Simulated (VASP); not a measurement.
# YAl3N4 (P1) in VASP: single point with PBE

Aim: the single point of YAl3N4 with PBE.

Program: VASP 6.6.1. These are calculated values, not measurements. Logs are shortened: lines on timing, memory, paths and dates and some standing lists are left out, and cuts for length are marked.

## 1. The cell of the first run

The typed cell holds 16 atoms: a = 5.676 Å, b = 6.029 Å, c = 6.807 Å, α = 106.48°, β = 89.70°, γ = 118.02°.

## 2. Single point, PBE

Contents of INCAR:

```
SYSTEM = YAl3N4
ALGO = Normal
EDIFF = 1E-6
ENCUT = 600
GGA = PE
GGA_COMPAT = .FALSE.
ISIF = 2
ISMEAR = 0
LASPH = .TRUE.
LCHARG = .FALSE.
LREAL = .FALSE.
LWAVE = .FALSE.
NBANDS = 54
NELM = 120
PREC = Accurate
SIGMA = 0.02
```

Contents of KPOINTS:

```
k-points
0
G
  6 6 4
  0 0 0
```

Contents of POSCAR:

```
YAl3N4
1.0
    4.9231660496     -2.8248863170     -0.0080579321
   -3.3082283240     -0.0599135414     -5.0393899853
    3.4184578726      5.8859030443     -0.0040535326
Y Al N
2 6 8
Direct
    0.3455980845      0.0476696366     -0.0009403030
    0.9543271105      0.5273497738      0.1402151378
    0.8109314596     -0.0201454238      0.2565644694
    0.3357240137      0.0052158049      0.5110553155
    0.8437763202      0.0037328522      0.7347428561
    0.4042820701      0.4895219546      0.3967378072
    0.9191363756      0.4950476685      0.6236604342
    0.4217737337      0.5233674622      0.8575926202
    0.5768135259      0.5848162701      0.1526411591
    0.1683229770      0.6285481914      0.4473412825
    0.6562462269      0.6180863197      0.6456062773
    0.1438882179      0.6113390582      0.8722520838
    0.7626553322      0.0814996105      0.0201893259
    0.1920475763      0.0892957993      0.3056278606
    0.7144219666      0.1117121782      0.5254338625
    0.2220550095      0.1469428437      0.7472798107
```

Potentials or basis: VASP PAW PBE potentials, release 64 (Y_sv, Al, N).

Command:

```sh
$ cat potpaw_PBE.64/Y_sv/POTCAR potpaw_PBE.64/Al/POTCAR potpaw_PBE.64/N/POTCAR > POTCAR
$ mpirun -np 1 vasp_std > vasp.out
```

OUTCAR:

```text
SYSTEM = YAl3N4
   EDIFF = 1E-6
   ENCUT = 600
   GGA = PE
   ISIF = 2
   ISMEAR = 0
   LASPH = .TRUE.
   LREAL = .FALSE.
   NELM = 120
   PREC = Accurate

 ion  position               nearest neighbor table
   1  0.346  0.048  0.999-  16 2.19  12 2.21  14 2.25  13 2.28   9 2.72   6 3.10   8 3.12   2 3.21
                             5 3.24   4 3.26   8 3.26   2 3.29   7 3.34   3 3.41   5 3.42   3 3.42
   2  0.954  0.527  0.140-  12 2.18  10 2.20  13 2.26   9 2.32  14 2.85   4 3.07   3 3.10   1 3.21
                             6 3.23   8 3.27   1 3.29   3 3.34   5 3.34   7 3.35   7 3.47   6 3.51
   3  0.811  0.980  0.257-  13 1.94  14 1.94  15 1.96   9 2.00   2 3.10   8 3.15   7 3.18   6 3.18
                             6 3.22   5 3.22   4 3.24   2 3.34   1 3.41   1 3.42
   4  0.336  0.005  0.511-  16 1.86  10 1.91  14 1.92  15 1.93   2 3.07   6 3.08   7 3.13   8 3.16
                             5 3.17   7 3.18   6 3.19   3 3.24   1 3.26   5 3.27   1 3.56
   5  0.844  0.004  0.735-  16 1.89  11 1.95  13 1.97  15 1.99   7 3.10   8 3.11   6 3.14   4 3.17
                             7 3.17   8 3.19   3 3.22   1 3.24   4 3.27   2 3.34   1 3.42
   6  0.404  0.490  0.397-  10 1.87  11 1.94   9 2.01  14 2.02   4 3.08   8 3.08   1 3.10   5 3.14
                             7 3.16   3 3.18   4 3.19   3 3.22   2 3.23   7 3.29   2 3.51
   7  0.919  0.495  0.624-  12 1.87  10 1.88  15 1.94  11 1.94   5 3.10   4 3.13   6 3.16   5 3.17
                             3 3.18   4 3.18   8 3.18   8 3.28   6 3.29   1 3.34   2 3.35   2 3.47
   8  0.422  0.523  0.858-  12 1.88  16 1.90  11 1.98   9 2.06   6 3.08   5 3.11   1 3.12   3 3.15
                             4 3.16   7 3.18   5 3.19   1 3.26   2 3.27   7 3.28   2 3.58
   9  0.577  0.585  0.153-   3 2.00   6 2.01   8 2.06   2 2.32   1 2.72
  10  0.168  0.629  0.447-   6 1.87   7 1.88   4 1.91   2 2.20
  11  0.656  0.618  0.646-   6 1.94   7 1.94   5 1.95   8 1.98
  12  0.144  0.611  0.872-   7 1.87   8 1.88   2 2.18   1 2.21
  13  0.763  0.081  0.020-   3 1.94   5 1.97   2 2.26   1 2.28
  14  0.192  0.089  0.306-   4 1.92   3 1.94   6 2.02   1 2.25   2 2.85
  15  0.714  0.112  0.525-   4 1.93   7 1.94   3 1.96   5 1.99
  16  0.222  0.147  0.747-   4 1.86   5 1.89   8 1.90   1 2.19

  LATTYP: Found a triclinic cell.
 ALAT       =    10.0356977841
 B/A-ratio  =     0.5655865801
 C/A-ratio  =     0.6782382648
 COS(alpha) =     0.0052455927
 COS(beta)  =     0.1733875760
 COS(gamma) =     0.8478232926

  Lattice vectors:

 A1 = (   8.2313943736,  -2.7649727756,   5.0313320532)
 A2 = (   4.9231660496,  -2.8248863170,  -0.0080579321)
 A3 = (   3.4184578726,   5.8859030443,  -0.0040535326)

Analysis of symmetry for initial positions (statically):
=====================================================================
 Subroutine PRICEL returns:
 Original cell was already a primitive cell.

 Routine SETGRP: Setting up the symmetry group for a
 triclinic supercell.

 Subroutine GETGRP returns: Found  1 space group operations
 (whereof  1 operations were pure point group operations)
 out of a pool of  2 trial point group operations.

The static configuration has the point symmetry C_1 .

Analysis of symmetry for dynamics (positions and initial velocities):
=====================================================================
 Subroutine PRICEL returns:
 Original cell was already a primitive cell.

 Routine SETGRP: Setting up the symmetry group for a
 triclinic supercell.

 Subroutine GETGRP returns: Found  1 space group operations
 (whereof  1 operations were pure point group operations)
 out of a pool of  2 trial point group operations.

The dynamic configuration has the point symmetry C_1 .

 Subroutine INISYM returns: Found  1 space group operations
 (whereof  1 operations are pure point group operations),
 and found     1 'primitive' translations

----------------------------------------------------------------------------------------

                                     Primitive cell

  volume of cell :     194.8863

  direct lattice vectors                    reciprocal lattice vectors
     4.923166050 -2.824886317 -0.008057932     0.152199541 -0.088463650 -0.098863288
    -3.308228324 -0.059913541 -5.039389985    -0.000302120  0.000038943 -0.198238845
     3.418457873  5.885903044 -0.004053533     0.073043728  0.127440526 -0.049466452

  length of vectors
     5.676055989  6.028550050  6.806594252     0.201902123  0.198239079  0.154994851

  position of ions in fractional coordinates (direct lattice)
     0.345598084  0.047669637  0.999059697
     0.954327111  0.527349774  0.140215138
     0.810931460  0.979854576  0.256564469
     0.335724014  0.005215805  0.511055316
     0.843776320  0.003732852  0.734742856
     0.404282070  0.489521955  0.396737807
[... 8 lines left out ...]
     0.714421967  0.111712178  0.525433863
[... 34 lines left out ...]
     0.018260932  0.031860131 -0.012366613    -0.000000000 -0.000000000  0.250000000

  Length of vectors
     0.033650354  0.033039847  0.038748713

  Shift w.r.t. Gamma in fractional coordinates (k-lattice)
     0.000000000  0.000000000  0.000000000

 Subroutine IBZKPT returns following result:
 ===========================================

 Found     76 irreducible k-points:

 Following reciprocal coordinates:
            Coordinates               Weight
  0.000000  0.000000  0.000000      1.000000
  0.166667  0.000000  0.000000      2.000000
  0.333333  0.000000  0.000000      2.000000
  0.500000  0.000000 -0.000000      1.000000
 -0.000000  0.166667  0.000000      2.000000
  0.166667  0.166667  0.000000      2.000000
[... 16 lines left out ...]
  0.333333  0.000000  0.250000      2.000000
  0.500000  0.000000  0.250000      2.000000
 [... further k-points ...]
   k-points           NKPTS =     76   k-points in BZ     NKDIM =     76   number of bands    NBANDS=     54
   number of dos      NEDOS =    301   number of ions     NIONS =     16
   total plane-waves  NPLWV = 124416
   dimension x,y,z NGX =    48 NGY =   48 NGZ =   54
   dimension x,y,z NGXF=    96 NGYF=   96 NGZF=  108
   ions per type =               2   6   8
   NGX,Y,Z   is equivalent  to a cutoff of  14.06, 13.24, 13.19 a.u.
   NGXF,Y,Z  is equivalent  to a cutoff of  28.12, 26.47, 26.38 a.u.
 SYSTEM =  YAl3N4
   PREC   = accura    normal or accurate (medium, high low for compatibility)
   ISTART =      0    job   : 0-new  1-cont  2-samecut
   ICHARG =      2    charge: 1-file 2-atom 10-const
   ISPIN  =      1    spin polarized calculation?
   LNONCOLLINEAR =      F non collinear calculations
   LSORBIT =      F    spin-orbit coupling
   LASPH  =      T    aspherical Exc in radial PAW
   ENCUT  =  600.0 eV  44.10 Ry    6.64 a.u.  11.34 12.04 13.59*2*pi/ulx,y,z
   NELM   =    120;   NELMIN=  2; NELMDL= -5     # of ELM steps
   EDIFF  = 0.1E-05   stopping-criterion for ELM
   LREAL  =      F    real-space projection
   EDIFFG = 0.1E-04   stopping-criterion for IOM
   NSW    =      0    number of steps for IOM
   IBRION =     -1    ionic relax: 0-MD 1-quasi-New 2-CG
   NFREE  =      0    steps in history (QN), initial steepest desc. (CG)
   ISIF   =      2    stress and relaxation
   ISYM   =      2    0-nonsym 1-usesym 2-fastsym
   POTIM  = 0.5000    time-step for ionic-motion
   TEBEG  =    0.0;   TEEND  =   0.0 temperature during run
   PSTRESS=    0.0 pullay stress
   NELECT =      80.0000    total number of electrons
   NUPDOWN=      -1.0000    fix difference up-down
   EMIN   =  10.00;   EMAX   =-10.00  energy-range for DOS
   EFERMI =   0.00;   METHOD = LEGACY
   ISMEAR =     0;   SIGMA  =   0.02  broadening in eV -4-tet -1-fermi 0-gaus
   EFERMI_NEDOS =   21; number of points for ismear=-14 and -15
   IALGO  =     38    algorithm
   IMIX   =      4    mixing-type and parameters
     AMIX     =   0.40;   BMIX     =  1.00
     AMIX_MAG =   1.60;   BMIX_MAG =  1.00
  volume/ion in A,a.u.               =      12.18        82.20
  Fermi-wavevector in a.u.,A,eV,Ry     =   1.216684  2.299199 20.140970  1.480320
  Thomas-Fermi vector in A             =   2.352029
   LORBIT       =      0    0 simple, 1 ext, 2 COOP (PROOUT), +10 PAW based schemes
   GGA     = PE    functional components
   LHFCALC =     F    Hartree Fock is set to
   AEXX    =    0.0000 exact exchange contribution
   IVDW    =     0    specifies the selected vdW correction
   LEPSILON=     F    determine dielectric tensor
   LRPA    =     F    only Hartree local field effects (RPA)
 non-spin polarized calculation
 Gauss-broadening in eV      SIGMA  =   0.02
  energy-cutoff  :      600.00
  volume of cell :      194.89
 maximum number of plane-waves:      6534
 NGX is ok and might be reduce to    48

 number of electron      80.0000001 magnetization

 Free energy of the ion-electron system (eV)
  ---------------------------------------------------
  ext. energy  EPLUGINS =         0.00000000
  ---------------------------------------------------
  free energy    TOTEN  =      -123.02762466 eV

  energy without entropy =     -123.02762466  energy(sigma->0) =     -123.02762466

 E-fermi :   5.1628     XC(G=0): -10.6836

 val. band max:        5.0492489436   @ k =   0.5000   0.3333  -0.0000
 cond. band min:       7.8581411511   @ k =   0.0000   0.0000   0.0000
 fundamental gap:      2.8088922075
 Fermi energy:         5.1627947516

 k-point     1 :       0.0000    0.0000    0.0000
  band No.  band energies     occupation
      1     -35.0935      2.00000
      2     -34.9342      2.00000
      3     -15.7874      2.00000
      4     -15.4657      2.00000
      5     -15.3894      2.00000
      6     -15.3023      2.00000
[... 1309 lines left out ...]
     51      11.7397      0.00000
     52      11.8578      0.00000

 [... further k-points ...]

 [bands above 52 left out]

------------------------ aborting loop because EDIFF is reached ----------------------------------------

  FORCE on cell =-STRESS in cart. coord.  units (eV):
  Direction    XX          YY          ZZ          XY          YZ          ZX
  --------------------------------------------------------------------------------------
  -------------------------------------------------------------------------------------
  Total       -0.3543890     -0.3599824     -0.3318642     -0.0130372     -0.0051342      0.0025885
  in kB       -2.9134632     -2.9594468     -2.7282851     -0.1071796     -0.0422090      0.0212801
  external PRESSURE =      -2.8670650 kB  Pullay stress =       0.0000000 kB

 VOLUME and BASIS-vectors are now :
 -----------------------------------------------------------------------------
  energy-cutoff  :      600.00
  volume of cell :      194.89
      direct lattice vectors                 reciprocal lattice vectors
     4.923166050 -2.824886317 -0.008057932     0.152199541 -0.088463650 -0.098863288
    -3.308228324 -0.059913541 -5.039389985    -0.000302120  0.000038943 -0.198238845
     3.418457873  5.885903044 -0.004053533     0.073043728  0.127440526 -0.049466452

 POSITION                                       TOTAL-FORCE (eV/Angst)
 -----------------------------------------------------------------------------------
      4.95898      4.90124     -0.24706         0.004998      0.002909      0.002205
      3.43304     -1.90217     -2.66578        -0.005041      0.002065      0.003078
      1.62782     -0.83938     -4.94544         0.002613     -0.002321      0.001232
      3.38259      2.05933     -0.03106        -0.000753     -0.000907      0.004679
      6.65339      1.94083     -0.02859         0.002280      0.000542      0.000273
      1.72713      1.16378     -2.47176        -0.001397     -0.003595      0.005318
[... 8 lines left out ...]
      4.94382      1.06780     -0.57085        -0.002958      0.001687     -0.002485
      3.16164      3.76233     -0.74532         0.003123      0.000039      0.004566
 -----------------------------------------------------------------------------------
    total drift:                                0.000270     -0.000215      0.000708

  FREE ENERGIE OF THE ION-ELECTRON SYSTEM (eV)
  ---------------------------------------------------
  free  energy   TOTEN  =      -123.0276246640 eV

  energy  without entropy=     -123.0276246640  energy(sigma->0) =     -123.02762466
```

It took 41 min on 1 thread of Intel Xeon 8259CL, shared host; peak memory 0.92 GiB.

Results:

```
Free energy            : -123.0276 eV
Pressure               : -0.3 GPa
Largest force          : 0.009 eV/Å
Band gap on the k mesh : 2.81 eV (least direct gap 2.94 eV)
```

Forces on the atoms (eV/Å):
```
Y    0.005  0.003  0.002
Y   -0.005  0.002  0.003
Al   0.003 -0.002  0.001
Al  -0.001 -0.001  0.005
Al   0.002  0.001  0.000
Al  -0.001 -0.004  0.005
Al  -0.002  0.000 -0.002
Al   0.004  0.002  0.002
N    0.004 -0.003 -0.004
N   -0.005  0.000  0.001
N    0.003  0.000  0.001
N   -0.002  0.003 -0.007
N   -0.007  0.003 -0.006
N    0.003 -0.005 -0.005
N   -0.003  0.002 -0.002
N    0.003  0.000  0.005
```

Levels at points of the mesh, in eV from the valence-band top:
```csv
k point,band 38,band 39,band 40,band 41,band 42,band 43
"(0.00, 0.00, 0.00)",-0.42,-0.18,-0.13,2.81,3.71,4.05
"(0.50, 0.00, 0.00)",-0.56,-0.18,-0.12,3.84,3.93,4.16
"(0.00, 0.50, 0.00)",-0.61,-0.25,-0.09,3.29,3.82,4.10
"(0.50, 0.50, 0.00)",-0.63,-0.19,0.00,3.78,3.88,4.44
"(0.00, 0.00, 0.50)",-0.51,-0.45,-0.26,3.87,3.94,4.48
"(0.50, 0.00, 0.50)",-0.46,-0.32,-0.14,4.01,4.02,4.19
"(0.00, 0.50, 0.50)",-0.60,-0.48,-0.44,2.99,3.45,4.34
"(0.50, 0.50, 0.50)",-0.52,-0.33,-0.12,3.77,4.25,4.37
```
